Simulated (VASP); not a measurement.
Write the native input for VASP 6.6.1 that does the following.

```
Task                   : single point
Functional             : PBE
Potentials or basis    : VASP PAW PBE potentials, release 64 (Al, B, P)
Cutoff                 : 500 eV
k mesh                 : 6 × 6 × 6
Occupations            : gaussian, width 0.1 eV
Spin                   : no spin polarisation
Dipole correction      : no
Further INCAR settings : ALGO = Normal; EDIFF = 1e-06; NBANDS = 26
```

The structure of AlB3P4 lies in POSCAR:

```
AlB3P4
1.0
   -2.4050268155      2.4050268155      4.7809155621
    2.4050268155     -2.4050268155      4.7809155621
    2.4050268155      2.4050268155     -4.7809155621
Al B P
1 3 4
Direct
    0.0000000000      0.0000000000      0.0000000000
    0.5000000000      0.5000000000      0.0000000000
    0.7500000000      0.2500000000      0.5000000000
    0.2500000000      0.7500000000      0.5000000000
    0.1427132504      0.5881569444      0.0000000000
    0.5881569444      0.1427132504      0.0000000000
    0.8572867496      0.8572867496      0.4454436939
    0.4118430556      0.4118430556      0.5545563061
```

The cell was generated, and may not be a known phase.

One way to write it, as run:

INCAR

```
PREC = Accurate ; ENCUT = 500
EDIFF = 1E-6 ; ISMEAR = 0
SIGMA = 0.1 ; LREAL = False
LASPH = True ; NELM = 120
ALGO = Normal ; ISIF = 2
LWAVE = False ; LCHARG = False
GGA = PE ; NBANDS = 26
GGA_COMPAT = False
```

KPOINTS

```
regular mesh
0
Gamma
  6 6 6
```

Potentials or basis: VASP PAW PBE potentials, release 64 (Al, B, P).

Launch:

```console
$ cat potpaw_PBE.64/Al/POTCAR potpaw_PBE.64/B/POTCAR potpaw_PBE.64/P/POTCAR > POTCAR
$ mpirun -np 1 vasp_std > vasp.out
```

Results of the run:

| Quantity | Value |
| --- | --- |
| Pressure | -0.2 GPa |
| Largest force | 0.010 eV/Å |
| Band gap on the k mesh | 0.94 eV |

Wall time 110 s on 1 thread of Intel Xeon 8481C, on a shared host, peak memory 0.33 GiB.
